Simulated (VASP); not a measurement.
Write the native input for VASP 6.6.1 that does the following.

```yaml
Task: single point
Functional: r2SCAN
Potentials_or_basis: VASP PAW PBE potentials, release 64 (Fe, Co)
Cutoff: 660 eV
k_mesh: 6 × 6 × 6
Occupations: gaussian, width 0.1 eV
Spin: collinear spin, ferromagnetic start
Starting_moments: "[4.0, 3.0] μB"
Dipole_correction: no
Further_INCAR_settings: ALGO = Normal; EDIFF = 1e-06; NBANDS = 20
```

Crystal: FeCo.

```xyz
2
Lattice="2.8570 0.0000 0.0000 0.0000 2.8570 0.0000 0.0000 0.0000 2.8570" Properties=species:S:1:pos:R:3 pbc="T T T"
Fe    1.4285    1.4285    1.4285
Co    0.0000    0.0000    0.0000
```

The input as run:

POSCAR

```
FeCo
1.0
    2.8570000000      0.0000000000      0.0000000000
    0.0000000000      2.8570000000      0.0000000000
    0.0000000000      0.0000000000      2.8570000000
Fe Co
1 1
Direct
    0.5000000000      0.5000000000      0.5000000000
    0.0000000000      0.0000000000      0.0000000000
```

INCAR.step1

```
SYSTEM = FeCo
PREC     = Accurate       ! precision mode
ENCUT    = 660            ! plane-wave cutoff, eV
ISMEAR   = 0              ! smearing method
SIGMA    = 0.1            ! smearing width, eV
LREAL    = .False.        ! projectors in reciprocal space
LASPH    = .True.         ! aspherical terms in the spheres
NELM     = 200            ! most SCF steps
ISPIN    = 2              ! spin polarisation
MAGMOM   = 4 3            ! initial moments
LMAXMIX  = 4              ! l up to which the mixer works
NBANDS   = 20             ! bands
GGA      = PE             ! functional
ALGO     = Normal         ! electronic algorithm
EDIFF    = 1E-5           ! SCF threshold, eV
LWAVE    = .True.         ! write WAVECAR
LCHARG   = .False.        ! write CHGCAR
GGA_COMPAT= .False.
```

INCAR.step2

```
SYSTEM = FeCo
PREC     = Accurate       ! precision mode
ENCUT    = 660            ! plane-wave cutoff, eV
EDIFF    = 1E-6           ! SCF threshold, eV
ISMEAR   = 0              ! smearing method
SIGMA    = 0.1            ! smearing width, eV
LREAL    = .False.        ! projectors in reciprocal space
LASPH    = .True.         ! aspherical terms in the spheres
NELM     = 200            ! most SCF steps
ALGO     = Normal         ! electronic algorithm
ISIF     = 2              ! what is computed and relaxed
LWAVE    = .False.        ! write WAVECAR
LCHARG   = .False.        ! write CHGCAR
ISPIN    = 2              ! spin polarisation
MAGMOM   = 4 3            ! initial moments
LORBIT   = 11             ! projections on sites
LMAXMIX  = 4              ! l up to which the mixer works
METAGGA  = R2SCAN         ! meta-GGA
LMIXTAU  = .True.       
NBANDS   = 20             ! bands
ISTART   = 1            
GGA_COMPAT= .False.
```

KPOINTS

```
Automatic mesh
0
Gamma
  6 6 6
  0 0 0
```

Potentials or basis: VASP PAW PBE potentials, release 64 (Fe, Co).

Run with:

```sh
$ cat potpaw_PBE.64/Fe/POTCAR potpaw_PBE.64/Co/POTCAR > POTCAR
$ cp INCAR.step1 INCAR
$ mpirun -np 1 vasp_std > vasp.out
$ cp INCAR.step2 INCAR
$ mpirun -np 1 vasp_std > vasp.out
```

Results of the run:

* Pressure: -4.1 GPa
* Net moment: 4.86 μB per cell
* Site moments: Fe +3.08; Co +1.89 μB
* Valence electrons inside the program's atomic spheres: Fe 7.11; Co 8.25

Caveat: the k points lie up to 0.37 Å⁻¹ apart; the PAW data sets were made with another functional, which shifts forces and pressure a little.

Wall time 60 s on 1 thread of Intel(R) Xeon(R) Platinum 8259CL CPU @ 2.50GHz (Skylake/Cascade Lake), with other jobs on the host, peak memory 0.17 GiB.
